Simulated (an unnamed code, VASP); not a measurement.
# One calculation of Ga2Ge2Se3, two programs

```
CELL_PARAMETERS angstrom
3.85000 0.00000 0.00000
-1.92500 3.33420 0.00000
0.00000 0.00000 12.00000
ATOMIC_POSITIONS crystal
Ga 0.33333 0.66667 0.43700
Ga 0.00000 0.00000 0.10000
Ge 0.00000 0.00000 0.71500
Ge 0.33333 0.66667 0.78500
Se 0.66667 0.33333 0.50000
Se 0.33333 0.66667 0.23300
Se 0.66667 0.33333 0.00000
```

Alike in both runs: task relaxation of cell and atoms; functional PBE; k mesh 4 × 4 × 1; occupations gaussian, width 0.15 eV; no spin polarisation.

|  | VASP | unnamed code |
| --- | --- | --- |
| version | VASP 6.6.1 | unnamed code |
| potentials or method | VASP PAW PBE potentials, release 64 (Ga_d, Ge_d, Se) | scalar-relativistic, plane waves, PAW |
| plane-wave cutoff (eV) | 600 | 420 |
| valence electrons in the cell | 72 | 102 |

VASP gave:

| Property | Result |
| --- | --- |
| gap on the k mesh at the Fermi level, each at its own relaxed structure (eV) | none |
| relaxed volume (Å³/atom) | 25.99 |
| relaxed length of the cell vector where the two differ most in proportion (Å) | 13.527 |

Problem. Which values does the unnamed code return?

Solution. gap on the k mesh at the Fermi level, each at its own relaxed structure (eV): none; relaxed volume (Å³/atom): 25.63; relaxed length of the cell vector where the two differ most in proportion (Å): 13.379.

A gap of «none» marks a metal or a gap that the smearing closes. VASP's potentials hold 72 valence electrons a cell and the unnamed code's 102, so a difference there can come from the potentials and not from the codes.

The k mesh is coarse, so the values compare programs but aren't converged. Noted on VASP's run: the volume moved by over 15 %.

Cost of the runs:

- unnamed code: 42 s of wall time on 1 thread of an Intel Xeon at 2.7 GHz, started by `dft run input.yaml --threads 1 --pin off --max-ram 2560MiB --backend cpu --events-out ev --progress --plain --runs-dir out`.

Each time is that of a single run on a shared host, so it is rough. The unnamed code's time covers its whole relaxation, of 7 steps. The unnamed code was a development build.
